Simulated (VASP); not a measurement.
Input of a VASP 6.6.1 run:

File INCAR:

```
ALGO     = Normal         # electronic algorithm
EDIFF    = 1E-6           # SCF threshold, eV
ENCUT    = 520            # plane-wave cutoff, eV
GGA      = PS             # functional
ISIF     = 2              # what is computed and relaxed
ISMEAR   = 0              # smearing method
LASPH    = True           # aspherical terms in the spheres
LCHARG   = True           # write CHGCAR
LELF     = True           # ELF
LREAL    = False          # projectors in reciprocal space
LVHAR    = True         
LWAVE    = False          # write WAVECAR
NBANDS   = 18             # bands
NELM     = 60             # most SCF steps
PREC     = Accurate       # precision mode
SIGMA    = 0.02           # smearing width, eV
```

KPOINTS

```
k-points
0
Gamma
  12 12 12
```

Contents of POSCAR:

```
NiO2
1.0
    1.3914836486      0.8033734591      6.7725153121
   -1.3914836486      0.8033734591      6.7725153121
    0.0000000000     -1.6067469182      6.7725153121
Ni O
1 2
Direct
    0.0000000000      0.0000000000      0.0000000000
    0.6207089526      0.6207089526      0.6207089526
    0.3792910474      0.3792910474      0.3792910474
```

Potentials or basis: VASP PAW PBE potentials, release 64 (Ni, O).

Command:

```bash
$ cat potpaw_PBE.64/Ni/POTCAR potpaw_PBE.64/O/POTCAR > POTCAR
$ mpirun -np 1 vasp_std > vasp.out
```

Question: Estimate the pressure.

Answer: 0.5 GPa.

Question: Estimate the largest force.

Answer: 0.062 eV/Å.

Question: Estimate the band gap on the k mesh.

Answer: 1.26 eV (least direct gap 1.49 eV).

Stress tensor (GPa, compression positive):
```
0.59 0.00 0.00
0.00 0.59 0.00
0.00 0.00 0.21
```

Caveat: the PAW data sets were made with another functional, which shifts forces and pressure a little; the run has no spin polarisation. Spin polarisation is off, so any magnetic state and its effect on volume and gap are missing.

The PBEsol single point behind this (3 atoms in its input) took 27 min (wall time) on one MPI rank of Intel Xeon Platinum 8259CL (Skylake/Cascade Lake). The host was shared with other jobs, which can slow a run.
